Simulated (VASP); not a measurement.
# Ta3Bi2I3 (P-6m2) in VASP: single point with PBE

Aim: the single point of Ta3Bi2I3 with PBE.

Program: VASP 6.6.1. These are calculated values, not measurements. Logs are shortened: lines on timing, memory, paths and dates and some standing lists are left out, and cuts for length are marked.

### Step 1. The cell of the first run

The structure is hexagonal, space group P-6m2 (No. 187). Conventional cell: a = 7.279 Å, b = 7.279 Å, c = 4.744 Å, α = 90.00°, β = 90.00°, γ = 120.00°. Ta (site symmetry mm2) has 2 Ta at 2.70 Å and 4 I at 2.99 Å and 4 Bi at 3.55 to 3.68 Å within 3.7 Å. Within 4.9 Å of Bi (site symmetry -6m2) lie 6 Ta at 3.55 Å and 6 I at 3.64 Å and 8 Bi at 4.74 to 4.83 Å. Bi (site symmetry -6m2) has 6 I at 3.23 Å and 6 Ta at 3.68 Å within 4.3 Å. Within 3.9 Å of I (site symmetry mm2) lie 4 Ta at 2.99 Å and 4 Bi at 3.23 to 3.64 Å and 4 I at 3.47 to 3.81 Å.

The cell was generated, and may not be a known phase.

### Step 2. Single point, PBE

The input, INCAR:

```
SYSTEM = Ta3Bi2I3
PREC = Accurate
ENCUT = 500
EDIFF = 1E-6
ISMEAR = 0
SIGMA = 0.15
LREAL = .FALSE.
LASPH = .TRUE.
NELM = 120
ALGO = Normal
ISIF = 2
LWAVE = .FALSE.
LCHARG = .FALSE.
GGA = PE
NBANDS = 52
GGA_COMPAT = .FALSE.
```

The input, KPOINTS:

```
Automatic mesh
0
G
  2 2 2
  0 0 0
```

The input, POSCAR:

```
Ta3Bi2I3
1.0
    7.2788239500      0.0000000000      0.0000000000
   -3.6394119750      6.3036464504      0.0000000000
    0.0000000000      0.0000000000      4.7440523608
Ta Bi I
3 2 3
Direct
    0.5801803716      0.7900901858      0.0000000000
    0.2099098142      0.7900901858      0.0000000000
    0.2099098142      0.4198196284      0.0000000000
    0.0000000000      0.0000000000      0.5000000000
    0.6666666667      0.3333333333      0.0000000000
    0.0154074634      0.5077037317      0.5000000000
    0.4922962683      0.5077037317      0.5000000000
    0.4922962683      0.9845925366      0.5000000000
```

Potentials or basis: VASP PAW PBE potentials, release 64 (Ta_pv, Bi_d, I).

Command:

```bash
cat potpaw_PBE.64/Ta_pv/POTCAR potpaw_PBE.64/Bi_d/POTCAR potpaw_PBE.64/I/POTCAR > POTCAR
mpirun -np 1 vasp_std > vasp.out
```

OUTCAR:

```text
SYSTEM = Ta3Bi2I3
   PREC = Accurate
   ENCUT = 500
   EDIFF = 1E-6
   ISMEAR = 0
   LREAL = .FALSE.
   LASPH = .TRUE.
   NELM = 120
   ISIF = 2
   GGA = PE

 ion  position               nearest neighbor table
   1  0.580  0.790  0.000-   2 2.70   3 2.70   8 2.99   8 2.99   7 2.99   7 2.99   4 3.55   4 3.55
                             5 3.68   5 3.68
   2  0.210  0.790  0.000-   1 2.70   3 2.70   8 2.99   8 2.99   6 2.99   6 2.99   4 3.55   4 3.55
                             5 3.68   5 3.68
   3  0.210  0.420  0.000-   1 2.70   2 2.70   6 2.99   7 2.99   6 2.99   7 2.99   4 3.55   4 3.55
                             5 3.68   5 3.68
   4  0.000  0.000  0.500-   1 3.55   1 3.55   2 3.55   2 3.55   3 3.55   3 3.55   8 3.64   8 3.64
                             7 3.64   6 3.64   6 3.64   7 3.64
   5  0.667  0.333  0.000-   6 3.23   6 3.23   8 3.23   8 3.23   7 3.23   7 3.23   3 3.68   1 3.68
                             2 3.68   2 3.68   3 3.68   1 3.68
   6  0.015  0.508  0.500-   3 2.99   3 2.99   2 2.99   2 2.99   5 3.23   5 3.23   7 3.47   8 3.47
                             4 3.64   4 3.64
   7  0.492  0.508  0.500-   3 2.99   3 2.99   1 2.99   1 2.99   5 3.23   5 3.23   6 3.47   8 3.47
                             4 3.64   4 3.64
   8  0.492  0.985  0.500-   1 2.99   2 2.99   1 2.99   2 2.99   5 3.23   5 3.23   7 3.47   6 3.47
                             4 3.64   4 3.64

  LATTYP: Found a hexagonal cell.
 ALAT       =     7.2788239500
 C/A-ratio  =     0.6517608330

  Lattice vectors:

 A1 = (   7.2788239500,   0.0000000000,   0.0000000000)
 A2 = (  -3.6394119750,   6.3036464504,   0.0000000000)
 A3 = (   0.0000000000,   0.0000000000,   4.7440523608)

Analysis of symmetry for initial positions (statically):
=====================================================================
 Subroutine PRICEL returns:
 Original cell was already a primitive cell.

 Routine SETGRP: Setting up the symmetry group for a
 hexagonal supercell.

 Subroutine GETGRP returns: Found 12 space group operations
 (whereof 12 operations were pure point group operations)
 out of a pool of 24 trial point group operations.

The static configuration has the point symmetry D_3h.

Analysis of symmetry for dynamics (positions and initial velocities):
=====================================================================
 Subroutine PRICEL returns:
 Original cell was already a primitive cell.

 Routine SETGRP: Setting up the symmetry group for a
 hexagonal supercell.

 Subroutine GETGRP returns: Found 12 space group operations
 (whereof 12 operations were pure point group operations)
 out of a pool of 24 trial point group operations.

The dynamic configuration has the point symmetry D_3h.

 Subroutine INISYM returns: Found 12 space group operations
 (whereof 12 operations are pure point group operations),
 and found     1 'primitive' translations

----------------------------------------------------------------------------------------

                                     Primitive cell

  volume of cell :     217.6720

  direct lattice vectors                    reciprocal lattice vectors
     7.278823950  0.000000000  0.000000000     0.137384831  0.079319169  0.000000000
    -3.639411975  6.303646450  0.000000000     0.000000000  0.158638339  0.000000000
     0.000000000  0.000000000  4.744052361     0.000000000  0.000000000  0.210790254

  length of vectors
     7.278823950  7.278823950  4.744052361     0.158638339  0.158638339  0.210790254

  position of ions in fractional coordinates (direct lattice)
     0.580180372  0.790090186  0.000000000
     0.209909814  0.790090186  0.000000000
     0.209909814  0.419819628  0.000000000
     0.000000000  0.000000000  0.500000000
     0.666666667  0.333333333  0.000000000
     0.015407463  0.507703732  0.500000000
     0.492296268  0.507703732  0.500000000
     0.492296268  0.984592537  0.500000000

  ion indices of the primitive-cell ions
   primitive index   ion index
                 1           1
                 2           2
                 3           3
                 4           4
                 5           5
                 6           6
                 7           7
                 8           8

----------------------------------------------------------------------------------------

 KPOINTS: Automatic mesh

Automatic generation of k-mesh.
 Grid dimensions read from file:
 generate k-points for:    2    2    2

 Generating k-lattice:

  Cartesian coordinates                     Fractional coordinates (reciprocal lattice)
     0.068692416  0.039659585  0.000000000     0.500000000  0.000000000  0.000000000
     0.000000000  0.079319169  0.000000000     0.000000000  0.500000000  0.000000000
     0.000000000  0.000000000  0.105395127     0.000000000  0.000000000  0.500000000

  Length of vectors
     0.079319169  0.079319169  0.105395127

  Shift w.r.t. Gamma in fractional coordinates (k-lattice)
     0.000000000  0.000000000  0.000000000

 Subroutine IBZKPT returns following result:
 ===========================================

 Found      4 irreducible k-points:

 Following reciprocal coordinates:
            Coordinates               Weight
  0.000000  0.000000  0.000000      1.000000
  0.500000  0.000000  0.000000      3.000000
  0.000000  0.000000  0.500000      1.000000
  0.500000  0.000000  0.500000      3.000000
   k-points           NKPTS =      4   k-points in BZ     NKDIM =      4   number of bands    NBANDS=     52
   number of dos      NEDOS =    301   number of ions     NIONS =      8
   total plane-waves  NPLWV = 104976
   dimension x,y,z NGX =    54 NGY =   54 NGZ =   36
   dimension x,y,z NGXF=   108 NGYF=  108 NGZF=   72
   ions per type =               3   2   3
   NGX,Y,Z   is equivalent  to a cutoff of  12.33, 12.33, 12.62 a.u.
   NGXF,Y,Z  is equivalent  to a cutoff of  24.67, 24.67, 25.23 a.u.
 SYSTEM =  Ta3Bi2I3
   PREC   = accura    normal or accurate (medium, high low for compatibility)
   ISTART =      0    job   : 0-new  1-cont  2-samecut
   ICHARG =      2    charge: 1-file 2-atom 10-const
   ISPIN  =      1    spin polarized calculation?
   LNONCOLLINEAR =      F non collinear calculations
   LSORBIT =      F    spin-orbit coupling
   LASPH  =      T    aspherical Exc in radial PAW
   ENCUT  =  500.0 eV  36.75 Ry    6.06 a.u.  13.27 13.27  8.65*2*pi/ulx,y,z
   NELM   =    120;   NELMIN=  2; NELMDL= -5     # of ELM steps
   EDIFF  = 0.1E-05   stopping-criterion for ELM
   LREAL  =      F    real-space projection
   EDIFFG = 0.1E-04   stopping-criterion for IOM
   NSW    =      0    number of steps for IOM
   IBRION =     -1    ionic relax: 0-MD 1-quasi-New 2-CG
   NFREE  =      0    steps in history (QN), initial steepest desc. (CG)
   ISIF   =      2    stress and relaxation
   ISYM   =      2    0-nonsym 1-usesym 2-fastsym
   POTIM  = 0.5000    time-step for ionic-motion
   TEBEG  =    0.0;   TEEND  =   0.0 temperature during run
   PSTRESS=    0.0 pullay stress
   NELECT =      84.0000    total number of electrons
   NUPDOWN=      -1.0000    fix difference up-down
   EMIN   =  10.00;   EMAX   =-10.00  energy-range for DOS
   EFERMI =   0.00;   METHOD = LEGACY
   ISMEAR =     0;   SIGMA  =   0.15  broadening in eV -4-tet -1-fermi 0-gaus
   EFERMI_NEDOS =   21; number of points for ismear=-14 and -15
   IALGO  =     38    algorithm
   IMIX   =      4    mixing-type and parameters
     AMIX     =   0.40;   BMIX     =  1.00
     AMIX_MAG =   1.60;   BMIX_MAG =  1.00
  volume/ion in A,a.u.               =      27.21       183.62
  Fermi-wavevector in a.u.,A,eV,Ry     =   1.191883  2.252333 19.328244  1.420586
  Thomas-Fermi vector in A             =   2.327935
   LORBIT       =      0    0 simple, 1 ext, 2 COOP (PROOUT), +10 PAW based schemes
   GGA     = PE    functional components
   LHFCALC =     F    Hartree Fock is set to
   AEXX    =    0.0000 exact exchange contribution
   IVDW    =     0    specifies the selected vdW correction
   LEPSILON=     F    determine dielectric tensor
   LRPA    =     F    only Hartree local field effects (RPA)
 non-spin polarized calculation
 Gauss-broadening in eV      SIGMA  =   0.15
  energy-cutoff  :      500.00
  volume of cell :      217.67
 maximum number of plane-waves:      5552
 NGX is ok and might be reduce to    54

 number of electron      83.9999983 magnetization

 Free energy of the ion-electron system (eV)
  ---------------------------------------------------
  ext. energy  EPLUGINS =         0.00000000
  ---------------------------------------------------
  free energy    TOTEN  =       -41.52830088 eV

  energy without entropy =      -41.43413417  energy(sigma->0) =      -41.48121753

 E-fermi :   7.2533     XC(G=0): -10.4303

 val. band max:        7.2322852531   @ k =   0.5000   0.0000   0.5000
 cond. band min:       7.3142940857   @ k =   0.5000   0.0000   0.0000
 fundamental gap:      0.0820088325
 Fermi energy:         7.2533405946

 k-point     1 :       0.0000    0.0000    0.0000
  band No.  band energies     occupation
      1     -28.0767      2.00000
      2     -28.0491      2.00000
      3     -28.0195      2.00000
      4     -28.0195      2.00000
      5     -27.9315      2.00000
      6     -27.9315      2.00000
[... 44 lines left out ...]
     51       9.7972      0.00000
     52       9.8756      0.00000

 k-point     2 :       0.5000    0.0000    0.0000
  band No.  band energies     occupation
      1     -28.0752      2.00000
      2     -28.0489      2.00000
      3     -28.0193      2.00000
      4     -28.0186      2.00000
      5     -27.9317      2.00000
      6     -27.9315      2.00000
[... 44 lines left out ...]
     51       9.7069      0.00000
     52       9.7647      0.00000

 k-point     3 :       0.0000    0.0000    0.5000
  band No.  band energies     occupation
      1     -28.0761      2.00000
      2     -28.0561      2.00000
      3     -28.0184      2.00000
      4     -28.0184      2.00000
      5     -27.9358      2.00000
      6     -27.9358      2.00000
[... 44 lines left out ...]
     51       9.9255      0.00000
     52       9.9540      0.00000

 k-point     4 :       0.5000    0.0000    0.5000
  band No.  band energies     occupation
      1     -28.0747      2.00000
      2     -28.0559      2.00000
      3     -28.0182      2.00000
      4     -28.0175      2.00000
      5     -27.9360      2.00000
      6     -27.9358      2.00000
[... 44 lines left out ...]
     51       9.6319      0.00000
     52       9.7312      0.00000

------------------------ aborting loop because EDIFF is reached ----------------------------------------

  FORCE on cell =-STRESS in cart. coord.  units (eV):
  Direction    XX          YY          ZZ          XY          YZ          ZX
  --------------------------------------------------------------------------------------
  -------------------------------------------------------------------------------------
  Total       -0.2650762     -0.2650762      0.0601432      0.0000000      0.0000000      0.0000000
  in kB       -1.9510969     -1.9510969      0.4426846      0.0000000      0.0000000      0.0000000
  external PRESSURE =      -1.1531697 kB  Pullay stress =       0.0000000 kB

 VOLUME and BASIS-vectors are now :
 -----------------------------------------------------------------------------
  energy-cutoff  :      500.00
  volume of cell :      217.67
      direct lattice vectors                 reciprocal lattice vectors
     7.278823950  0.000000000  0.000000000     0.137384831  0.079319169  0.000000000
    -3.639411975  6.303646450  0.000000000     0.000000000  0.158638339  0.000000000
     0.000000000  0.000000000  4.744052361     0.000000000  0.000000000  0.210790254

 POSITION                                       TOTAL-FORCE (eV/Angst)
 -----------------------------------------------------------------------------------
      1.34757      4.98045      0.00000        -0.062901     -0.036316      0.000000
     -1.34757      4.98045      0.00000         0.062901     -0.036316      0.000000
      0.00000      2.64639      0.00000        -0.000000      0.072632      0.000000
      0.00000      0.00000      2.37203        -0.000000      0.000000      0.000000
      3.63941      2.10122      0.00000        -0.000000      0.000000      0.000000
     -1.73559      3.20038      2.37203        -0.067761     -0.039122     -0.000000
      1.73559      3.20038      2.37203         0.067761     -0.039122     -0.000000
      0.00000      6.20652      2.37203        -0.000000      0.078243      0.000000
 -----------------------------------------------------------------------------------
    total drift:                               -0.000001      0.000000      0.000000

  FREE ENERGIE OF THE ION-ELECTRON SYSTEM (eV)
  ---------------------------------------------------
  free  energy   TOTEN  =       -41.5283008820 eV

  energy  without entropy=      -41.4341341741  energy(sigma->0) =      -41.48121753
```

It took 85 s on 1 thread of Intel Xeon (Emerald Rapids), shared host; peak memory 0.32 GiB.

Results:

| Quantity | Value |
| --- | --- |
| Free energy | -41.5283 eV |
| Pressure | -0.1 GPa |
| Largest force | 0.078 eV/Å |
| Band gap on the k mesh | zero (bands 42 and 43 overlap by 0.44 eV) |

Forces on the atoms (eV/Å):
```
Ta  -0.063 -0.036  0.000
Ta   0.063 -0.036  0.000
Ta   0.000  0.073  0.000
Bi   0.000  0.000  0.000
Bi   0.000  0.000  0.000
I   -0.068 -0.039  0.000
I    0.068 -0.039  0.000
I    0.000  0.078  0.000
```

Stress tensor (GPa, compression positive):
```
-0.20  0.00  0.00
 0.00 -0.20  0.00
 0.00  0.00  0.04
```

Caveat: the k points lie up to 0.66 Å⁻¹ apart; spin-orbit coupling is left out, which moves the levels of the heavy elements.

The gap in the log of VASP goes by the Fermi energy; the results here count the filled bands.